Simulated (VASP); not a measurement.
# Al3SiCN3 (P1) in VASP: single point with HSE06

Aim: the single point of Al3SiCN3 with HSE06.

Program: VASP 6.6.1. These are calculated values, not measurements. Logs are shortened: lines on timing, memory, paths and dates and some standing lists are left out, and cuts for length are marked.

### Step 1. The cell of the first run

The typed cell holds 96 atoms: a = 9.367 Å, b = 10.798 Å, c = 9.976 Å, α = 90.00°, β = 90.00°, γ = 90.00°.

### Step 2. Single point, HSE06

Contents of POSCAR:

```
Al3SiCN3
1.0
    9.3670610000      0.0000000000      0.0000000000
    0.0000000000     10.7975490000      0.0000000000
    0.0000000000      0.0000000000      9.9763480000
Al Si C N
36 12 12 36
Direct
    0.1643200000      0.0813010000      0.2490760000
    0.9991950000      0.3357940000      0.2505150000
    0.0011910000      0.3317770000      0.7485040000
    0.4967880000      0.0865500000      0.7518650000
    0.3318740000      0.3361780000      0.2531740000
    0.3297650000      0.3344030000      0.7429950000
    0.1723330000      0.5847790000      0.2477130000
    0.9999310000      0.8356760000      0.2487840000
    0.9992580000      0.8318290000      0.7507260000
    0.8335180000      0.0805320000      0.2619880000
    0.8366180000      0.0807400000      0.7265980000
    0.6676910000      0.3333340000      0.2551760000
    0.6674400000      0.3376060000      0.7403870000
    0.3363350000      0.8340630000      0.2502220000
    0.8286780000      0.5836840000      0.2488340000
    0.8358930000      0.5780160000      0.7516260000
    0.6629650000      0.8320390000      0.2486480000
    0.6663390000      0.8332670000      0.7431450000
    0.0074620000      0.1705340000      0.4860190000
    0.9992170000      0.1650710000      0.0047320000
    0.3318670000      0.1631910000      0.4964930000
    0.1696660000      0.4212170000      0.4969470000
    0.1602870000      0.4119010000      0.0030460000
    0.9996310000      0.6677860000      0.4978640000
    0.6666300000      0.1673160000      0.5014080000
    0.6719670000      0.1663170000      0.9970290000
    0.4958300000      0.4160190000      0.4974530000
    0.3321510000      0.6664080000      0.9966240000
    0.1635410000      0.9168060000      0.4981290000
    0.1683960000      0.9158560000      0.0033760000
    0.8329400000      0.4175340000      0.4973440000
    0.8364250000      0.4169160000      0.0036190000
    0.6646670000      0.6636020000      0.5016770000
    0.6665480000      0.6690650000      0.9912190000
    0.4994070000      0.9212820000      0.9953680000
    0.8316950000      0.9131050000      0.4979320000
    0.1715090000      0.0864390000      0.7530160000
    0.5022480000      0.0828810000      0.2467550000
    0.1621460000      0.5847780000      0.7495350000
    0.4972670000      0.5852040000      0.2471110000
    0.5033530000      0.5782660000      0.7485750000
    0.3340480000      0.8388180000      0.7481440000
    0.3371210000      0.1649010000      0.0009640000
    0.9968380000      0.6678970000      0.0022190000
    0.5011590000      0.4145010000      0.9987610000
    0.3351960000      0.6674630000      0.4887910000
    0.5020950000      0.9124300000      0.4984300000
    0.8284270000      0.9183930000      0.0015290000
    0.9987950000      0.1673080000      0.1974000000
    0.3425520000      0.6670410000      0.1853790000
    0.6598120000      0.6579690000      0.7028550000
    0.4879300000      0.9175870000      0.6846240000
    0.8304620000      0.9122980000      0.1793050000
    0.1809340000      0.0840350000      0.9353750000
    0.9971560000      0.3321340000      0.9370140000
    0.3294740000      0.3290600000      0.4435050000
    0.8354480000      0.0826170000      0.4586910000
    0.6639650000      0.3349500000      0.4451200000
    0.4900170000      0.5863320000      0.4320540000
    0.6562020000      0.8328720000      0.4419980000
    0.0203060000      0.1614590000      0.6875570000
    0.3465430000      0.1634010000      0.1817020000
    0.3254610000      0.1648930000      0.6920330000
    0.1692660000      0.4215760000      0.1892890000
    0.1692340000      0.4326910000      0.6952090000
    0.0023090000      0.6640450000      0.1783340000
    0.0112570000      0.6632750000      0.6925160000
    0.6527750000      0.1638060000      0.1887620000
    0.6605690000      0.1689540000      0.6987670000
    0.5002820000      0.4249870000      0.1754850000
    0.4926950000      0.4246070000      0.6982030000
    0.3262720000      0.6674550000      0.6909260000
    0.1720510000      0.9123960000      0.1908080000
    0.1717970000      0.9177730000      0.6964670000
    0.8292230000      0.4205600000      0.1907350000
    0.8377590000      0.4159680000      0.6900270000
    0.6555210000      0.6591200000      0.1826310000
    0.4945570000      0.9287620000      0.1859700000
    0.8385930000      0.9086450000      0.6928860000
    0.1741060000      0.0761480000      0.4392740000
    0.0041000000      0.3442030000      0.4445120000
    0.4927470000      0.0695130000      0.4275290000
    0.4950950000      0.0914560000      0.9431120000
    0.3448280000      0.3297470000      0.9457150000
    0.1729430000      0.5948700000      0.4436320000
    0.1567820000      0.5930530000      0.9296600000
    0.0046250000      0.8293520000      0.4406580000
    0.9942690000      0.8261290000      0.9432360000
    0.8314280000      0.0701990000      0.9302510000
    0.6571820000      0.3410350000      0.9415330000
    0.4928300000      0.5708730000      0.9305300000
    0.3346900000      0.8301050000      0.4479740000
    0.3355610000      0.8294030000      0.9254440000
    0.8382480000      0.5872240000      0.4379570000
    0.8433900000      0.5915760000      0.9454710000
    0.6696980000      0.8400190000      0.9399520000
```

Contents of INCAR.step1:

```
PREC     = Accurate       # precision mode
ENCUT    = 520            # plane-wave cutoff, eV
EDIFF    = 1E-5           # SCF threshold, eV
ISMEAR   = -1             # smearing method
SIGMA    = 0.05           # smearing width, eV
LREAL    = Auto         
LASPH    = True           # aspherical terms in the spheres
NELM     = 60             # most SCF steps
ALGO     = Normal         # electronic algorithm
ISIF     = 2              # what is computed and relaxed
LWAVE    = True           # write WAVECAR
LCHARG   = False          # write CHGCAR
NBANDS   = 246            # bands
GGA      = PE             # functional
LUSENCCL = False
```

Contents of INCAR.step2:

```
PREC     = Accurate       # precision mode
ENCUT    = 520            # plane-wave cutoff, eV
EDIFF    = 1E-7           # SCF threshold, eV
ISMEAR   = -1             # smearing method
SIGMA    = 0.05           # smearing width, eV
LREAL    = Auto         
LASPH    = True           # aspherical terms in the spheres
NELM     = 60             # most SCF steps
ALGO     = Normal         # electronic algorithm
ISIF     = 2              # what is computed and relaxed
LWAVE    = False          # write WAVECAR
LCHARG   = False          # write CHGCAR
GGA      = PE             # functional
LHFCALC  = True           # exact exchange
HFSCREEN = 0.2079         # screening, 1/A
PRECFOCK = Fast         
NBANDS   = 246            # bands
ISTART   = 1            
LUSENCCL = False
```

Contents of KPOINTS:

```
Automatic mesh
0
Gamma
  1 1 1
```

Potentials or basis: VASP PAW PBE potentials, release 64 (Al, Si, C, N).

Launch:

```sh
> cat potpaw_PBE.64/Al/POTCAR potpaw_PBE.64/Si/POTCAR potpaw_PBE.64/C/POTCAR potpaw_PBE.64/N/POTCAR > POTCAR
> cp INCAR.step1 INCAR
> mpirun -np 1 vasp_gam > vasp.out
> cp INCAR.step2 INCAR
> mpirun -np 1 vasp_gam > vasp.out
```

OUTCAR:

```text
PREC = Accurate
   ENCUT = 520
   EDIFF = 1E-7
   ISMEAR = -1
   LREAL = Auto
   LASPH = True
   NELM = 60
   ISIF = 2
   GGA = PE
   LHFCALC = True
   HFSCREEN = 0.2079
   PRECFOCK = Fast
   ISTART = 1

 ion  position               nearest neighbor table
   1  0.164  0.081  0.249-  49 1.88  80 1.90  73 1.92  62 2.04  19 2.95  20 3.03  30 3.03  29 3.05
                            21 3.06   8 3.07  43 3.09  10 3.10  14 3.12   2 3.15  38 3.17   5 3.17
   2  0.999  0.336  0.251-  49 1.89  75 1.93  81 1.94  64 1.94  19 2.95  23 3.01  32 3.03  31 3.04
                            20 3.07  22 3.07  12 3.11   5 3.12  15 3.12   7 3.14   1 3.15  10 3.17
   3  0.001  0.332  0.749-  76 1.87  55 1.88  61 1.95  65 1.99  23 3.07  16 3.08   6 3.08  37 3.09
                            31 3.10  32 3.12  22 3.12  39 3.12  11 3.13  20 3.13  13 3.13  19 3.15
   4  0.497  0.087  0.752-  69 1.85  83 1.91  63 1.91  52 1.95  35 3.01  43 3.02  37 3.05  26 3.07
                            42 3.08  25 3.09  21 3.09   6 3.10  13 3.15  47 3.15  18 3.16  11 3.19
   5  0.332  0.336  0.253-  64 1.89  56 1.90  62 2.00  70 2.00  27 3.01  22 3.01  21 3.06   7 3.07
                            23 3.08  40 3.10  45 3.11   2 3.12  43 3.12  12 3.15  38 3.17   1 3.17
   6  0.330  0.334  0.743-  71 1.86  63 1.90  65 1.90  84 2.03  22 3.03  27 3.03  37 3.06  21 3.08
                             3 3.08  41 3.10   4 3.10  39 3.13  45 3.14  23 3.15  43 3.16  13 3.16
   7  0.172  0.585  0.248-  64 1.86  50 1.93  66 1.94  85 1.96  46 2.98  40 3.04  28 3.05  22 3.05
                             5 3.07  23 3.07  44 3.08  14 3.10  24 3.11   2 3.14   8 3.15  15 3.22
   8  1.000  0.836  0.249-  73 1.90  87 1.92  53 1.92  66 1.98  30 3.04  29 3.05  44 3.06  36 3.06
                             1 3.07  10 3.07  24 3.08  48 3.08  14 3.15   7 3.15  17 3.16  15 3.16
   9  0.999  0.832  0.751-  79 1.81  67 1.91  88 1.92  74 1.94  44 3.07  39 3.07  24 3.08  29 3.09
[... 72 lines left out ...]
                            26 3.12  12 3.12  13 3.12   6 3.14  32 3.14  28 3.15  34 3.16  23 3.19
  46  0.335  0.667  0.489-  85 1.77  59 1.79  92 1.80  72 2.02  14 2.98  40 2.98   7 2.98  47 3.07
                            22 3.08  33 3.09  27 3.11  29 3.14  24 3.14
  47  0.502  0.912  0.498-  60 1.77  82 1.84  52 1.86  92 1.87  18 3.01  17 3.04  14 3.04  42 3.05
                            46 3.07  36 3.09  33 3.09  38 3.11  21 3.14   4 3.15  25 3.15  29 3.17
  48  0.828  0.918  0.002-  53 1.77  89 1.79  96 1.82  88 1.93  26 3.05  17 3.06   8 3.08  35 3.08
                            34 3.09  20 3.11   9 3.11  18 3.13  44 3.13  10 3.13  30 3.18  11 3.26
  49  0.999  0.167  0.197-   1 1.88   2 1.89  10 1.92  20 1.92
  50  0.343  0.667  0.185-  40 1.81  28 1.89  14 1.92   7 1.93
  51  0.660  0.658  0.703-  41 1.76  16 1.92  18 1.94  33 2.01
  52  0.488  0.918  0.685-  42 1.79  47 1.86   4 1.95  18 1.99
  53  0.830  0.912  0.179-  48 1.77   8 1.92  17 1.92  10 2.00
  54  0.181  0.084  0.935-  37 1.82  43 1.83  30 1.94  20 2.04
  55  0.997  0.332  0.937-  23 1.87   3 1.88  32 1.88  20 1.93
  56  0.329  0.329  0.444-  21 1.87  22 1.87  27 1.90   5 1.90
  57  0.835  0.083  0.459-  36 1.87  25 1.88  19 1.89  10 1.96  11 2.67
  58  0.664  0.335  0.445-  27 1.88  31 1.89  25 1.90  12 1.90
  59  0.490  0.586  0.432-  46 1.79  40 1.85  27 1.95  33 1.96
  60  0.656  0.833  0.442-  47 1.77  33 1.92  17 1.93  36 1.94
  61  0.020  0.161  0.688-  37 1.76   3 1.95  11 1.97  19 2.02
  62  0.347  0.163  0.182-  43 1.81  38 1.82   5 2.00   1 2.04
[... 328 lines left out ...]
   EFERMI =   0.00;   METHOD = LEGACY
   ISMEAR =    -1;   SIGMA  =   0.05  broadening in eV -4-tet -1-fermi 0-gaus
   EFERMI_NEDOS =   21; number of points for ismear=-14 and -15
   IALGO  =     38    algorithm
   IMIX   =      1    mixing-type and parameters
     AMIX     =   0.40;   BMIX     =  1.00
     AMIX_MAG =   1.60;   BMIX_MAG =  1.00
  volume/ion in A,a.u.               =      10.51        70.93
  Fermi-wavevector in a.u.,A,eV,Ry     =   1.186366  2.241906 19.149700  1.407463
  Thomas-Fermi vector in A             =   2.322540
   LORBIT       =      0    0 simple, 1 ext, 2 COOP (PROOUT), +10 PAW based schemes
   GGA     = PE    functional components
   LHFCALC =     T    Hartree Fock is set to
   PRECFOCK=fast      Normal, Fast or Accurate (Low or Medium for compatibility)
   ENCUT4O =  -1.0   cutoff for four orbital integrals eV
   NKREDX  =     1    reduce k-point grid by
   NKREDY  =     1    reduce k-point grid by
   NKREDZ  =     1    reduce k-point grid by
   AEXX    =    0.2500 exact exchange contribution
   HFSCREEN=    0.2079 screening length (either q_TF or 0.3 A-1)
   HFSCREENC=   0.2079 screening length for correlation (either q_TF or 0.3 A-1)
   ENCUTFOCK=  -1.0 apply spherical cutoff to Coloumb kernel
   IVDW    =     0    specifies the selected vdW correction
   LEPSILON=     F    determine dielectric tensor
   LRPA    =     F    only Hartree local field effects (RPA)
 non-spin polarized calculation
  energy-cutoff  :      520.00
  volume of cell :     1009.02
 maximum number of plane-waves:     13616
 NGX is ok and might be reduce to    70

 number of electron     384.0000000 magnetization

 Free energy of the ion-electron system (eV)
  ---------------------------------------------------
  ext. energy  EPLUGINS =         0.00000000
  ---------------------------------------------------
  free energy    TOTEN  =      -818.48001240 eV

  energy without entropy =     -818.48001240  energy(sigma->0) =     -818.48001240

 E-fermi :   8.7157     XC(G=0):  -9.0603

 val. band max:        7.4825148790   @ k =   0.0000   0.0000   0.0000
 cond. band min:      10.8115483841   @ k =   0.0000   0.0000   0.0000
 fundamental gap:      3.3290335051
 Fermi energy:         8.7156587719

 k-point     1 :       0.0000    0.0000    0.0000
  band No.  band energies     occupation
      1     -12.7063      2.00000
      2     -12.0714      2.00000
      3     -11.7965      2.00000
      4     -11.7241      2.00000
      5     -11.3599      2.00000
      6     -11.2109      2.00000
[... 196 lines left out ...]
    203      12.0340      0.00000
    204      12.0996      0.00000
 [bands above 204 left out]

------------------------ aborting loop because EDIFF is reached ----------------------------------------

  FORCE on cell =-STRESS in cart. coord.  units (eV):
  Direction    XX          YY          ZZ          XY          YZ          ZX
  --------------------------------------------------------------------------------------
  -------------------------------------------------------------------------------------
  Total       -7.6635386    -17.3221999    -15.1712029     -1.2663481     -0.0605274      1.2751772
  in kB      -12.1685774    -27.5051177    -24.0896492     -2.0107754     -0.0961087      2.0247948
  external PRESSURE =     -21.2544481 kB  Pullay stress =       0.0000000 kB

 VOLUME and BASIS-vectors are now :
 -----------------------------------------------------------------------------
  energy-cutoff  :      520.00
  volume of cell :     1009.02
      direct lattice vectors                 reciprocal lattice vectors
     9.367061000  0.000000000  0.000000000     0.106757071  0.000000000  0.000000000
     0.000000000 10.797549000  0.000000000     0.000000000  0.092613611  0.000000000
     0.000000000  0.000000000  9.976348000     0.000000000  0.000000000  0.100237081

 POSITION                                       TOTAL-FORCE (eV/Angst)
 -----------------------------------------------------------------------------------
      1.53920      0.87785      2.48487        -0.118284      0.047986      0.003366
      9.35952      3.62575      2.49922        -0.000078     -0.056971     -0.028859
      0.01116      3.58238      7.46734        -0.058504      0.029351      0.068800
      4.65344      0.93453      7.50087         0.022460      0.073759     -0.049499
      3.10868      3.62990      2.52575        -0.055732      0.068060      0.025186
      3.08893      3.61073      7.41238         0.045881      0.043436     -0.057919
[... 88 lines left out ...]
      7.90009      6.38757      9.43235         0.068386      0.151790      0.068075
      6.27310      9.07015      9.37729         0.049521      0.076036      0.106860
 -----------------------------------------------------------------------------------
    total drift:                                0.028561      0.060615      0.058415

  FREE ENERGIE OF THE ION-ELECTRON SYSTEM (eV)
  ---------------------------------------------------
  free  energy   TOTEN  =      -818.4800123998 eV

  energy  without entropy=     -818.4800123997  energy(sigma->0) =     -818.48001240
```

Run time: 12 min. Hardware: 1 × NVIDIA H100 80GB with 1 thread of Intel Xeon Platinum 8481C at 2.70GHz (Sapphire Rapids), shared host; peak memory 1.7 GiB.

What came out:

| Item | Value |
| --- | --- |
| Free energy | -818.4800 eV |
| Pressure | -2.1 GPa |
| Largest force | 0.268 eV/Å |
| Band gap on the k mesh | 3.33 eV |

Forces in eV/Å, atoms in the order of the input:
```
Al  -0.118  0.048  0.003
Al   0.000 -0.057 -0.029
Al  -0.059  0.029  0.069
Al   0.022  0.074 -0.049
Al  -0.056  0.068  0.025
Al   0.046  0.043 -0.058
Al   0.043 -0.014 -0.076
Al   0.015  0.066 -0.034
Al  -0.086  0.066 -0.047
Al   0.100  0.057 -0.041
Al  -0.003 -0.018 -0.018
Al   0.061  0.030  0.046
Al   0.025 -0.014 -0.057
Al  -0.043  0.028 -0.096
Al  -0.027 -0.058 -0.012
Al  -0.058  0.003 -0.053
Al   0.042  0.062  0.020
Al   0.057  0.021 -0.031
Al  -0.059 -0.105 -0.007
Al   0.029  0.085  0.036
Al  -0.090  0.008 -0.066
Al  -0.024 -0.150 -0.084
Al  -0.101 -0.114  0.041
Al  -0.006 -0.019 -0.086
Al   0.147  0.038 -0.022
Al  -0.089 -0.085 -0.014
Al   0.036 -0.098 -0.110
Al  -0.011  0.001  0.011
Al  -0.009  0.007 -0.102
Al   0.027  0.026  0.019
Al   0.002 -0.099 -0.048
Al   0.061 -0.093  0.006
Al  -0.017  0.005 -0.068
Al   0.074 -0.006  0.019
Al   0.030 -0.013 -0.003
Al  -0.040  0.034 -0.008
Si   0.004  0.146 -0.068
Si   0.017  0.000 -0.085
Si  -0.082 -0.028 -0.031
Si   0.000  0.092 -0.073
Si   0.116 -0.078  0.010
Si  -0.018  0.072  0.061
Si   0.103 -0.066 -0.025
Si  -0.074 -0.019 -0.003
Si   0.040 -0.051 -0.024
Si  -0.066 -0.050 -0.126
Si   0.022 -0.066 -0.043
Si  -0.071  0.050  0.012
C    0.053 -0.070  0.033
C    0.008 -0.070  0.041
C   -0.110 -0.167  0.115
C   -0.089 -0.100  0.025
C   -0.024 -0.123 -0.112
C    0.069  0.047 -0.016
C    0.032  0.114  0.026
C   -0.043  0.084  0.021
C   -0.016  0.057  0.013
C    0.003  0.076  0.030
C   -0.083  0.103  0.011
C   -0.084  0.115  0.045
N    0.070 -0.127  0.090
N    0.113 -0.116 -0.106
N   -0.056 -0.069  0.130
N    0.037 -0.022 -0.025
N    0.039  0.125  0.096
N   -0.004 -0.026 -0.147
N    0.151 -0.119  0.105
N   -0.171 -0.114  0.060
N   -0.007 -0.053  0.010
N   -0.033  0.040 -0.132
N   -0.016  0.100  0.100
N   -0.048 -0.022  0.057
N    0.031 -0.102  0.020
N    0.089 -0.064  0.115
N   -0.014  0.014 -0.016
N   -0.025 -0.025  0.065
N   -0.027 -0.115  0.035
N   -0.025  0.103  0.015
N    0.042 -0.108  0.050
N    0.021  0.016  0.036
N    0.030  0.142  0.061
N   -0.021 -0.064 -0.073
N   -0.068  0.094  0.068
N    0.115  0.017  0.125
N    0.111  0.149  0.092
N    0.024  0.129 -0.081
N    0.076  0.030  0.024
N    0.002 -0.060  0.050
N   -0.067 -0.088  0.134
N   -0.174  0.178  0.100
N    0.006 -0.042 -0.099
N    0.010 -0.048  0.070
N   -0.012  0.026 -0.146
N    0.053  0.071  0.028
N    0.068  0.152  0.068
N    0.050  0.076  0.107
```

Stress tensor (GPa, compression positive):
```
-1.22 -0.20  0.20
-0.20 -2.75 -0.01
 0.20 -0.01 -2.41
```

Caveat: the k points lie up to 0.67 Å⁻¹ apart; the PAW data sets were made with another functional, which shifts forces and pressure a little.
